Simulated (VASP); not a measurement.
A run of VASP 6.6.1 is set up as follows.

Contents of INCAR:

```
SYSTEM = Be
  PREC = Accurate
  ENCUT = 600
  EDIFF = 1E-7
  ISMEAR = -1
  SIGMA = 0.1
  LREAL = .False.
  LASPH = .True.
  NELM = 120
  ALGO = Normal
  ISIF = 3
  LWAVE = .False.
  LCHARG = .False.
  GGA = PE
  IBRION = 2
  NSW = 80
  EDIFFG = -0.01
  GGA_COMPAT = .False.
  NELMIN = 4
```

File KPOINTS:

```
regular mesh
0
Gamma
  10 10 14
  0 0 0
```

Contents of POSCAR:

```
Be
1.0
    3.5790237631      0.0000000000      0.0000000000
   -1.7895118815      3.0995254996      0.0000000000
    0.0000000000      0.0000000000      2.1939415668
Be
3
Direct
    0.0000000000      0.0000000000      0.0000000000
    0.3333333333      0.6666666667      0.5000000000
    0.6666666667      0.3333333333      0.5000000000
```

Potentials or basis: VASP PAW PBE potentials, release 64 (Be).

The run is started by

```sh
$ cat potpaw_PBE.64/Be/POTCAR > POTCAR
$ mpirun -np 1 vasp_std > vasp.out
```

Question: What does it give for the relaxed volume?

Answer: 8.08 Å³/atom.

Question: Estimate the space group after relaxing (to 0.1 Å).

Answer: P6/mmm (No. 191).

Question: Estimate the relaxed cell.

Answer: a = 3.572 Å, b = 3.572 Å, c = 2.194 Å, α = 90.00°, β = 90.00°, γ = 120.00°.

Step by step:
```tsv
step	energy change (eV)	largest force (eV/Å)	pressure (GPa)	volume (Å³)
1	0.0000	0.0000	-0.52	24.34
2	-0.0002	0.0000	-0.04	24.24
```

The PBE cell relaxation behind this (3 atoms in its input) took 55 s of wall time on one MPI rank of Intel Xeon 8481C. The host was shared with other jobs, which can slow a run.
